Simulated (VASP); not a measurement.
Te2Pt, 6 atoms in the cell. The structure is trigonal, space group P-3m1 (No. 164). Conventional cell: a = 4.018 Å, b = 4.018 Å, c = 5.212 Å, α = 90.00°, β = 90.00°, γ = 120.00°. Within 3.5 Å of Te (site symmetry 3m) lie 3 Pt at 2.66 Å and 6 Te at 3.49 Å. Pt (site symmetry -3m) has 6 Te at 2.66 Å within 3.5 Å. 

```yaml
Program: VASP 6.6.1
Task: single point
Functional: PBEsol
Potentials_or_basis: VASP PAW PBE potentials, release 64 (Te, Pt)
Cutoff: 500 eV
k_mesh: 6 × 6 × 6
Occupations: gaussian, width 0.05 eV
Spin: collinear spin
Starting_moments: "[0.0, 0.0, 0.0, 0.0, 4.0, 4.0] μB"
Hubbard_terms: Pt d U = 5.0 eV
Dipole_correction: no
Further_INCAR_settings: ALGO = Normal; EDIFF = 1e-06; NBANDS = 35
```

Potentials or basis: VASP PAW PBE potentials, release 64 (Te, Pt).

Command:

```console
$ cat potpaw_PBE.64/Te/POTCAR potpaw_PBE.64/Pt/POTCAR > POTCAR
$ mpirun -np 1 vasp_std > vasp.out
```

Hardware: 1 thread of AMD EPYC 9R45 (Zen 5), with other jobs on the host.

Task: How long does it take, and how much memory?

Result: Run time: 7.1 min on 1 thread of AMD EPYC 9R45 (Zen 5), with other jobs on the host, peak memory 0.7 GiB. Counts: scf iterations 17, k points 68.
